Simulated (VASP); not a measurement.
Mg15CO16 (a cell with a defect): single point with PBE

Mg15CO16 (a cell with a defect):

```
Mg C O
1.0
    -4.25438    4.25438    4.25438
     4.25438   -4.25438    4.25438
     4.25438    4.25438   -4.25438
Mg C O
15 1 16
Direct
  0.01726 0.00881 0.99308
  0.00840 0.23574 0.74533
  0.99618 0.49880 0.50328
  0.98467 0.76386 0.24973
  0.25007 0.99320 0.74447
  0.27390 0.26545 0.50638
  0.24973 0.75235 0.99617
  0.50329 0.00591 0.50328
  0.49137 0.25717 0.24973
  0.48308 0.47463 0.99309
  0.51279 0.74013 0.75412
  0.75039 0.99814 0.24973
  0.74262 0.24524 0.99617
  0.75533 0.49847 0.75499
  0.73972 0.73127 0.50637
  0.19382 0.55472 0.24973
  0.99034 0.99615 0.48768
  0.09222 0.35161 0.24973
  0.02487 0.52102 0.04708
  0.00687 0.74166 0.74973
  0.25066 0.00351 0.24973
  0.24857 0.21963 0.96940
  0.25031 0.49822 0.74973
  0.22751 0.72366 0.45237
  0.51195 0.99136 0.00452
  0.50687 0.24166 0.74973
  0.52890 0.49996 0.53006
  0.39692 0.65633 0.24973
  0.75031 0.99822 0.74973
  0.75717 0.23658 0.49494
  0.74502 0.49787 0.24973
  0.75238 0.75819 0.01178
```

```
Program                : VASP 6.6.1
Task                   : single point
Functional             : PBE
Potentials or basis    : VASP PAW PBE potentials, release 64 (Mg, C, O)
Cutoff                 : 520 eV
k mesh                 : 1 × 1 × 1, shifted
Occupations            : fermi-dirac, width 0.01 eV
Spin                   : no spin polarisation
Dipole correction      : no
Charge                 : 2
Further INCAR settings : LREAL = Auto; ALGO = Normal; EDIFF = 1e-06; NBANDS = 87; NELECT = 128.0
```

* Largest force: 0.161 eV/Å

Forces in eV/Å, atoms in the order of the input:
```
Mg  -0.021  0.001  0.005
Mg  -0.015  0.007  0.000
Mg   0.015  0.000 -0.005
Mg   0.004 -0.004  0.000
Mg   0.008 -0.001  0.000
Mg  -0.001  0.021  0.005
Mg   0.000 -0.015  0.004
Mg   0.015  0.000  0.004
Mg   0.003 -0.003 -0.001
Mg  -0.020  0.001 -0.005
Mg  -0.007  0.015  0.000
Mg  -0.005  0.005  0.000
Mg   0.000 -0.015 -0.005
Mg   0.001 -0.008  0.000
Mg  -0.001  0.020 -0.005
C   -0.024  0.024 -0.002
O   -0.002  0.000  0.002
O   -0.030  0.030 -0.155
O   -0.029 -0.140  0.001
O   -0.005  0.004 -0.001
O   -0.010  0.010 -0.015
O    0.022 -0.004  0.000
O    0.007 -0.007  0.001
O    0.140  0.029  0.001
O   -0.007  0.002  0.001
O   -0.004  0.005 -0.001
O    0.004 -0.022  0.000
O   -0.031  0.031  0.155
O    0.007 -0.007  0.001
O   -0.002  0.007  0.001
O   -0.009  0.009  0.013
O    0.000  0.002  0.002
```

Levels at points of the mesh, in eV from the Fermi level:
```csv
k point,band 61,band 62,band 63,band 64,band 65,band 66,band 67,band 68
"(0.25, 0.25, 0.25)",-0.68,-0.61,-0.45,-0.30,4.47,4.71,5.68,5.89
```

Wall time 3.2 min on 1 thread of Intel Xeon 8481C (shared host), peak memory 0.41 GiB.

Caveat: the k points lie up to 1.04 Å⁻¹ apart, too coarse for converged energies, forces and pressures; the cell carries a net charge on a neutralising background, which shifts energy and pressure; the cell is charged against a uniform background, so pressure and absolute levels hang on convention.
